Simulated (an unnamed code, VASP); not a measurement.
**Zn2SbO3: VASP beside the unnamed code**

The input INCAR:

```
PREC = Accurate ; ENCUT = 700
EDIFF = 1E-7 ; ISMEAR = 0
SIGMA = 0.1 ; LREAL = False
LASPH = True ; NELM = 120
ALGO = Normal ; ISIF = 3
LWAVE = False ; LCHARG = False
GGA = PE ; IBRION = 2
NSW = 90 ; EDIFFG = -0.04
GGA_COMPAT = False ; NELMIN = 4
```

The input KPOINTS:

```
regular mesh
0
Gamma
  6 6 4
```

The input POSCAR:

```
Zn2SbO3
1.0
    3.3229925400      0.0000000000      0.0000000000
    0.0000000000      3.3229925400      0.0000000000
    0.0000000000      0.0000000000      7.2827730400
Zn Sb O
2 1 3
Direct
    0.0000000000      0.5000000000      0.7340000300
    0.5000000000      0.0000000000      0.2659999700
    0.0000000000      0.0000000000      0.0000000000
    0.5000000000      0.5000000000      0.0000000000
    0.0000000000      0.5000000000      0.3820000000
    0.5000000000      0.0000000000      0.6180000000
```

Input for the unnamed code:

```yaml
crystal:
  lattice:
    - [3.32299254, 0.0, 0.0]
    - [0.0, 3.32299254, 0.0]
    - [0.0, 0.0, 7.28277304]
  atoms:
    - { symbol: Zn, position: [0.0, 0.5, 0.73400003] }
    - { symbol: Zn, position: [0.5, 0.0, 0.26599997] }
    - { symbol: Sb, position: [0.0, 0.0, 0.0] }
    - { symbol: O, position: [0.5, 0.5, 0.0] }
    - { symbol: O, position: [0.0, 0.5, 0.382] }
    - { symbol: O, position: [0.5, 0.0, 0.618] }
basis:
  ecutwfc: 420
kpoints:
  mp_grid: { grid: [6, 6, 4] }
hamiltonian:
  xc: pbe
scf:
  occupations: { method: gaussian, width: 0.1 }
  lower_state_search: "off"
output:
  forces: true
  stress: true
  eigenvalues: true
relax:
  adjacent_minimum: "off"
  f_tol: 0.04
  max_steps: 70
  cell: { stress_tol: 0.4 }
```

Change from the starting cell: species swapped into the Hf2CuSb3 type (P-4m2, No. 115).

Alike in both runs: task relaxation of cell and atoms; functional PBE; k mesh 6 × 6 × 4; occupations gaussian, width 0.1 eV; no spin polarisation.

|  | VASP | unnamed code |
| --- | --- | --- |
| version | VASP 6.6.1 | unnamed code |
| potentials or method | VASP PAW PBE potentials, release 64 (Zn, Sb_d_GW, O) | scalar-relativistic, plane waves, PAW |
| plane-wave cutoff (eV) | 700 | 420 |
| valence electrons in the cell | 57 | 57 |

The unnamed code gave:

* gap on the k mesh at the Fermi level, each at its own relaxed structure (eV): none
* relaxed volume (Å³/atom): 14.31
* relaxed length of the cell vector where the two differ most in proportion (Å): 8.625

Problem. Which values does VASP return?

Solution. gap on the k mesh at the Fermi level, each at its own relaxed structure (eV): none; relaxed volume (Å³/atom): 14.14; relaxed length of the cell vector where the two differ most in proportion (Å): 8.506.

A gap of «none» marks a metal or a gap that the smearing closes.

Spin-orbit coupling is off throughout.

How long it took:

|  | VASP | unnamed code |
| --- | --- | --- |
| wall time | not given | 242 s |
| run on | 1 core | 1 thread |
| processor | AMD EPYC 9R45 (Zen 5) | Intel Xeon at 2.5 GHz (Skylake/Cascade Lake) |
| launch command | `mpirun -np 1 vasp_std > vasp.out` | `dft run input.yaml --threads 1 --pin off --max-ram 2560MiB --backend cpu --events-out ev --progress --plain --runs-dir out` |

Each time is that of a single run on a host shared with other jobs, which can slow it. The unnamed code's time covers its whole relaxation, of 14 steps. The unnamed code was a development build.
